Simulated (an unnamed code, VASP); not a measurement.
This is a calculation of PbI2 for the unnamed code.

The input input.yaml:

```yaml
crystal:
  lattice:
    - [4.5244286091, 0.0, 0.0]
    - [-2.2622143045, 3.918270113, 0.0]
    - [0.0, 0.0, 6.9301730857]
  atoms:
    - { symbol: Pb, position: [0.0, 0.0, 0.0] }
    - { symbol: I, position: [0.6666666667, 0.3333333333, 0.735] }
    - { symbol: I, position: [0.3333333333, 0.6666666667, 0.265] }
kpoints:
  mp_grid: { grid: [7, 7, 4] }
scf:
  occupations: { method: fermi_dirac, width: 0.05 }
hamiltonian:
  xc: pbe
  pseudopotentials: { kind: all_electron, lapw: { basis_error: 0.001 } }
output:
  forces: true
  stress: true
  eigenvalues: true
```

Potentials or basis: all-electron LAPW, scalar-relativistic.

Run with:

```console
$ dft run input.yaml --threads 2 --pin off --max-ram 6144MiB --backend cpu --events-out ev --progress --plain --runs-dir out
```

Task: Set up the same calculation for VASP 6.6.1. Potentials there: VASP PAW PBE potentials, release 64 (Pb_d, I).

Result: As run (the cutoff follows the program's own potentials):

The input INCAR:

```
SYSTEM = PbI2
PREC = Accurate ; ENCUT = 500
EDIFF = 1E-6 ; ISMEAR = -1
SIGMA = 0.05 ; LREAL = .False.
LASPH = .True. ; NELM = 120
ALGO = Normal ; ISIF = 2
LWAVE = .False. ; LCHARG = .False.
GGA = PE ; NBANDS = 21
GGA_COMPAT = .False.
```

File KPOINTS:

```
regular mesh
0
Gamma
  7 7 4
  0 0 0
```

POSCAR

```
PbI2
1.0
    4.5244286091      0.0000000000      0.0000000000
   -2.2622143045      3.9182701130      0.0000000000
    0.0000000000      0.0000000000      6.9301730857
Pb I
1 2
Direct
    0.0000000000      0.0000000000      0.0000000000
    0.6666666667      0.3333333333      0.7350000000
    0.3333333333      0.6666666667      0.2650000000
```

Potentials or basis: VASP PAW PBE potentials, release 64 (Pb_d, I).

Run with:

```sh
$ cat potpaw_PBE.64/Pb_d/POTCAR potpaw_PBE.64/I/POTCAR > POTCAR
$ mpirun -np 1 vasp_std > vasp.out
```

Both were run:

|  | VASP | unnamed code | unnamed code less VASP |
| --- | --- | --- | --- |
| gap on the k mesh at the Fermi level (eV) | 2.20 | 2.19 | -0.001 |
| least direct gap on the mesh (eV) | 2.20 | 2.19 | -0.001 |
| pressure (GPa) | 2.5 | 2.5 | +0.02 |
| traceless stress, the component that is largest in VASP (GPa) | 0.05 | 0.05 | 0.000 |
| rms of the force components (eV/Å) | 0.131 | 0.132 | +0.0007 |

Atom by atom the forces differ by 0.001 eV/Å (rms over components). The unnamed code ran all-electron here, and VASP with PAW potentials.

Neither program's run includes spin-orbit coupling.

Run times:

|  | unnamed code | VASP |
| --- | --- | --- |
| wall time | 14 s | not given |
| run on | 2 threads | 1 core |
| processor | Arm Neoverse V1 | Intel Xeon Platinum 8488C (Sapphire Rapids) |
| launch command | `dft run input.yaml --threads 2 --pin off --max-ram 6144MiB --backend cpu --events-out ev --progress --plain --runs-dir out` | `mpirun -np 1 vasp_std > vasp.out` |

Each time is that of a single run on a host shared with other jobs, which can slow it. A time includes anything else that the run computed. The unnamed code was a development build. These times show the scale of the cost.
